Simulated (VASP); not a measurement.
The system is TiWSe3.

```
CELL_PARAMETERS angstrom
4.94572 0.00000 0.00000
0.00000 4.94572 0.00000
0.00000 0.00000 4.94572
ATOMIC_POSITIONS crystal
Ti 0.00000 0.00000 0.00000
W 0.50000 0.50000 0.50000
Se 0.00000 0.50000 0.50000
Se 0.50000 0.50000 0.00000
Se 0.50000 0.00000 0.50000
```

The cell was generated, and may not be a known phase.

```yaml
Program: VASP 6.6.1
Task: relaxation of cell and atoms
Functional: PBE
Potentials_or_basis: VASP PAW PBE potentials, release 64 (Ti_sv, W_sv, Se)
Cutoff: 500 eV
k_mesh: 8 × 8 × 8
Occupations: gaussian, width 0.1 eV
Spin: collinear spin
Starting_moments: "[2.38, 0.93, 0.0, 0.0, 0.0] μB"
```

At the start: pressure -1.8 GPa; volume 24.19 Å³/atom.

**Question.** How do energy, volume and symmetry change on relaxing?

**Answer.** Over 3 steps the energy falls by 3.1 meV/atom and the volume is 23.67 Å³/atom (-2.2 %); space group Pm-3m (No. 221, to 0.1 Å) before and after; moment 0.00 μB per cell.

Step by step:
```csv
step,energy change (eV),largest force (eV/Å),pressure (GPa),volume (Å³)
1,0.0000,0.0000,-1.83,120.97
2,-0.0045,0.0000,1.63,116.21
3,-0.0154,0.0000,-0.01,118.35
```

Final structure:
```
CELL_PARAMETERS angstrom
4.90975 0.00000 0.00000
0.00000 4.90975 0.00000
0.00000 0.00000 4.90975
ATOMIC_POSITIONS crystal
Ti 0.00000 0.00000 0.00000
W 0.50000 0.50000 0.50000
Se 0.00000 0.50000 0.50000
Se 0.50000 0.50000 0.00000
Se 0.50000 0.00000 0.50000
```

Caveat: the highest band is partly filled, so the run has too few bands.

The PBE cell relaxation behind this (5 atoms in its input) needed 14 min on one MPI rank of AMD EPYC 7R13 (Zen 3). Launch command: `mpirun -np 1 vasp_std > vasp.out`. The host was shared with other jobs.
